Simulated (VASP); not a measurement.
Crystal: BeTe.

```
Be Te
1.0
     0.07868    2.82245    2.82245
     2.82245    0.07868    2.82245
     2.82245    2.82245    0.07868
Be Te
1 1
Direct
  0.00168 0.00168 0.00168
  0.24832 0.24832 0.24832
```

This cell differs from its parent crystal: epitaxial 111 strain -3.0%.

Base run:

| Property | Result |
| --- | --- |
| Program | VASP 6.6.1 |
| Functional | PBE |
| Potentials or basis | VASP PAW PBE potentials, release 64 (Be, Te) |
| Cutoff | 520 eV |
| k mesh | 8 × 8 × 8 |
| Occupations | fermi-dirac, width 0.02 eV |
| Spin | no spin polarisation |

Its results: band gap on the k mesh 1.70 eV (least direct gap 3.02 eV); pressure 3.5 GPa; largest force 0.015 eV/Å.

Task: The run is repeated on the same cell with these changes: functional from PBE to r2SCAN; occupations from fermi-dirac, width 0.02 eV to gaussian, width 0.01 eV. What comes out?

Result: Band gap on the k mesh 2.05 eV (least direct gap 3.43 eV); pressure 3.5 GPa; largest force 0.004 eV/Å.

Caveats: the cell stands under pressure; spin-orbit coupling is left out, which moves the levels of the heavy elements; the PAW data sets were made with another functional, which shifts forces and pressure a little (at least some runs).

A k mesh can miss the band edges.

Wall times with 2 atoms in the input: PBE single point, 17 s; r2SCAN single point, 66 s. They ran on one MPI rank of Intel Xeon Platinum 8559C (Emerald Rapids). Launch command: `mpirun -np 1 vasp_std > vasp.out`. Each time covers all that its run computed. The hosts were shared with other jobs, which can slow a run.
